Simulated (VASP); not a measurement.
Input of a VASP 6.6.1 run:

File POSCAR:

```
Sn
1.0
    0.0000000000      3.2840539893      3.2840539893
    3.2840539893      0.0000000000      3.2840539893
    3.2840539893      3.2840539893      0.0000000000
Sn
2
Direct
    0.5000000000      0.5000000000      0.5000000000
    0.7500000000      0.7500000000      0.7500000000
```

Contents of INCAR.step1:

```
PREC = Accurate ; ENCUT = 520
ISMEAR = 1 ; SIGMA = 1.0
LREAL = F ; LASPH = T
NELM = 100 ; NBANDS = 21
GGA = PE ; ALGO = Normal
EDIFF = 1E-4 ; LWAVE = T
LCHARG = F
```

File INCAR.step2:

```
PREC = Accurate ; ENCUT = 520
EDIFF = 1E-6 ; ISMEAR = 1
SIGMA = 1.0 ; LREAL = F
LASPH = T ; NELM = 100
ALGO = Normal ; ISIF = 2
LWAVE = F ; LCHARG = F
METAGGA = R2SCAN ; LMIXTAU = T
NBANDS = 21 ; ISTART = 1
```

File KPOINTS:

```
Automatic mesh
0
Gamma
  8 8 8
```

Potentials or basis: VASP PAW PBE potentials, release 64 (Sn_d).

Command:

```sh
$ cat potpaw_PBE.64/Sn_d/POTCAR > POTCAR
$ cp INCAR.step1 INCAR
$ mpirun -np 1 vasp_std > vasp.out
$ cp INCAR.step2 INCAR
$ mpirun -np 1 vasp_std > vasp.out
```

Problem. What does it give for the band gap on the k mesh?

Solution. Zero (filled and empty bands touch).

Problem. Predict the pressure.

Solution. -0.2 GPa.

Caveat: so wide a smearing shifts energies and pressures; the PAW data sets were made with another functional, which shifts forces and pressure a little; spin-orbit coupling is left out, which moves the levels of the heavy elements.

Time and hardware: the r2SCAN single point behind this (2 atoms in its input) took 1.7 min of wall time on one MPI rank of Intel Xeon Platinum 8259CL (Skylake/Cascade Lake). The host was shared with other jobs, which can slow a run.
